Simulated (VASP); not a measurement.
Input of a VASP 6.6.1 run:

Contents of INCAR:

```
SYSTEM = K16AsSe7
PREC = Accurate
ENCUT = 400
EDIFF = 1E-8
ISMEAR = -1
SIGMA = 0.01
LREAL = .FALSE.
LASPH = .TRUE.
NELM = 120
ALGO = Normal
ISIF = 2
LWAVE = .FALSE.
LCHARG = .FALSE.
GGA = PE
LEFG = .TRUE.
NELECT = 192.0
NBANDS = 114
GGA_COMPAT = .FALSE.
```

KPOINTS

```
regular mesh
0
G
  2 2 2
  0 0 0
```

File POSCAR:

```
K16AsSe7
1.0
    0.0000000000      7.6760000000      7.6760000000
    7.6760000000      0.0000000000      7.6760000000
    7.6760000000      7.6760000000      0.0000000000
K As Se
16 1 7
Direct
    0.1250000000      0.1250000000      0.1250000000
    0.1250000000      0.1250000000      0.6250000000
    0.1250000000      0.6250000000      0.1250000000
    0.1250000000      0.6250000000      0.6250000000
    0.6250000000      0.1250000000      0.1250000000
    0.6250000000      0.1250000000      0.6250000000
    0.6250000000      0.6250000000      0.1250000000
    0.6250000000      0.6250000000      0.6250000000
    0.3750000000      0.3750000000      0.3750000000
    0.3750000000      0.3750000000      0.8750000000
    0.3750000000      0.8750000000      0.3750000000
    0.3750000000      0.8750000000      0.8750000000
    0.8750000000      0.3750000000      0.3750000000
    0.8750000000      0.3750000000      0.8750000000
    0.8750000000      0.8750000000      0.3750000000
    0.8750000000      0.8750000000      0.8750000000
    0.0000000000      0.0000000000      0.0000000000
    0.0000000000      0.0000000000      0.5000000000
    0.0000000000      0.5000000000      0.0000000000
    0.0000000000      0.5000000000      0.5000000000
    0.5000000000      0.0000000000      0.0000000000
    0.5000000000      0.0000000000      0.5000000000
    0.5000000000      0.5000000000      0.0000000000
    0.5000000000      0.5000000000      0.5000000000
```

Potentials or basis: VASP PAW PBE potentials, release 64 (K_sv, As, Se).

The run is started by

```sh
$ cat potpaw_PBE.64/K_sv/POTCAR potpaw_PBE.64/As/POTCAR potpaw_PBE.64/Se/POTCAR > POTCAR
$ mpirun -np 1 vasp_std > vasp.out
```

Task: Estimate the largest force.

Result: 0.141 eV/Å.

Forces in eV/Å, atoms in the order of the input:
```
K   -0.082 -0.082 -0.082
K    0.082  0.082 -0.082
K    0.082 -0.082  0.082
K    0.030 -0.030 -0.030
K   -0.082  0.082  0.082
K   -0.030  0.030 -0.030
K   -0.030 -0.030  0.030
K    0.030  0.030  0.030
K   -0.030 -0.030 -0.030
K    0.030  0.030 -0.030
K    0.030 -0.030  0.030
K    0.082 -0.082 -0.082
K   -0.030  0.030  0.030
K   -0.082  0.082 -0.082
K   -0.082 -0.082  0.082
K    0.082  0.082  0.082
As   0.000  0.000  0.000
Se   0.000  0.000  0.000
Se   0.000  0.000  0.000
Se   0.000  0.000  0.000
Se   0.000  0.000  0.000
Se   0.000  0.000  0.000
Se   0.000  0.000  0.000
Se   0.000  0.000  0.000
```

Caveat: the cell carries a net charge on a neutralising background, which shifts energy and pressure; without QUAD_EFG the Cq values of the log hold for a quadrupole moment of 1 mb, not for the nuclei.

Run time: the VASP run behind this (24 atoms in its input) took 6.2 min of wall time on one MPI rank of Intel Xeon 6975P-C (Granite Rapids). The host was shared with other jobs, which can slow a run.
